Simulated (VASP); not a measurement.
CdI2:

```
Cd I
1.0
     4.28623    0.00000    0.00000
    -2.14311    3.71198    0.00000
     0.00000    0.00000   29.10699
Cd I
4 8
Direct
  0.00000 0.00000 0.00000
  0.66667 0.33333 0.74995
  0.33333 0.66667 0.25005
  0.00000 0.00000 0.50000
  0.00000 0.00000 0.30917
  0.66667 0.33333 0.44110
  0.00000 0.00000 0.69083
  0.33333 0.66667 0.55890
  0.33333 0.66667 0.80913
  0.66667 0.33333 0.94110
  0.66667 0.33333 0.19087
  0.33333 0.66667 0.05890
```

| Property | Result |
| --- | --- |
| Program | VASP 6.6.1 |
| Task | relaxation of cell and atoms |
| Functional | PBE |
| Dispersion | D3(BJ) |
| Potentials or basis | VASP PAW PBE potentials, release 64 (Cd, I) |
| Cutoff | 500 eV |
| k mesh | 6 × 6 × 1 |
| Occupations | gaussian, width 0.02 eV |
| Spin | no spin polarisation |

At the start: pressure -0.5 GPa; volume 38.59 Å³/atom.

**Question.** How do energy, volume and symmetry change on relaxing?

**Answer.** Over 21 steps the energy falls by 10.0 meV/atom and the volume is 35.55 Å³/atom (-7.9 %); space group P-3m1 (No. 164, to 0.1 Å) before and after.

Step by step:
```tsv
step	energy change (eV)	largest force (eV/Å)	pressure (GPa)	volume (Å³)
1	0.0000	0.0924	-0.53	463.10
2	-0.0187	0.1770	-0.03	454.57
3	-0.0195	0.1982	0.10	452.56
4	-0.0338	0.1703	0.09	450.08
5	-0.0664	0.1058	0.06	442.71
6	-0.0805	0.0915	0.08	428.19
7	-0.0841	0.0370	0.07	432.90
8	-0.1041	0.0480	-0.05	431.10
9	-0.1163	0.0805	-0.22	428.00
10	-0.1141	0.0531	0.34	420.96
11	-0.1189	0.0323	0.01	425.00
12	-0.1192	0.0219	0.00	425.44
13	-0.1194	0.0103	-0.01	425.93
14	-0.1194	0.0116	-0.01	426.16
15	-0.1195	0.0068	0.03	425.87
16	-0.1195	0.0041	0.02	425.93
17	-0.1195	0.0039	0.01	426.21
18	-0.1196	0.0062	0.01	426.47
19	-0.1196	0.0064	0.00	426.52
20	-0.1196	0.0062	0.00	426.50
21	-0.1196	0.0036	0.00	426.61
```

Final structure:
```yaml
crystal:
  lattice:
    - [4.24828, 0.00000, 0.00000]
    - [-2.12414, 3.67912, 0.00000]
    - [0.00000, 0.00000, 27.29428]
  atoms:
    - { symbol: Cd, position: [0.00000, 0.00000, 0.00000] }
    - { symbol: Cd, position: [0.66667, 0.33333, 0.74996] }
    - { symbol: Cd, position: [0.33333, 0.66667, 0.25004] }
    - { symbol: Cd, position: [0.00000, 0.00000, 0.50000] }
    - { symbol: I, position: [0.00000, 0.00000, 0.31347] }
    - { symbol: I, position: [0.66667, 0.33333, 0.43657] }
    - { symbol: I, position: [0.00000, 0.00000, 0.68653] }
    - { symbol: I, position: [0.33333, 0.66667, 0.56343] }
    - { symbol: I, position: [0.33333, 0.66667, 0.81344] }
    - { symbol: I, position: [0.66667, 0.33333, 0.93657] }
    - { symbol: I, position: [0.66667, 0.33333, 0.18656] }
    - { symbol: I, position: [0.33333, 0.66667, 0.06343] }
```

The PBE+D3(BJ) cell relaxation behind this (12 atoms in its input) took 64 min on one MPI rank of virtual AMD Turin. The command was `mpirun -np 1 vasp_std > vasp.out`. The host was shared with other jobs.
